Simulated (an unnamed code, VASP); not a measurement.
## One calculation of CaO, two programs

```
Ca O
1.0
     0.00000    2.39755    2.39755
     2.39755    0.00000    2.39755
     2.39755    2.39755    0.00000
Ca O
1 1
Direct
  0.00000 0.00000 0.00000
  0.50000 0.50000 0.50000
```

Alike in both runs: task single point; functional PBE0; k mesh 6 × 6 × 6; no spin polarisation.

```csv
,VASP,unnamed code
version,VASP 6.6.1,unnamed code
potentials or method,"VASP PAW PBE potentials, release 64 (Ca_sv, O)","plane waves, PAW"
plane-wave cutoff (eV),520,420
occupations,"gaussian, width 0.01 eV",fixed
valence electrons in the cell,16,16
```

|  | VASP | unnamed code | unnamed code less VASP |
| --- | --- | --- | --- |
| gap on the k mesh at the Fermi level (eV) | 6.05 | 6.05 | +0.007 |
| pressure (GPa) | 0.8 | 0.1 | -0.68 |

The unnamed code's warnings: stress exchange threshold loose, stress scf threshold loose.

How long it took:

- unnamed code: 7.3 s of wall time on 4 threads of an Arm Neoverse V2, started by `dft run input.yaml --threads 4 --pin off --max-ram 7372MiB --backend cpu --events-out ev --progress --plain --runs-dir out`.

Each run was timed once on a shared host, so it is rough. A time includes anything else that the run computed. The unnamed code was a development build. These times show the scale of the cost.
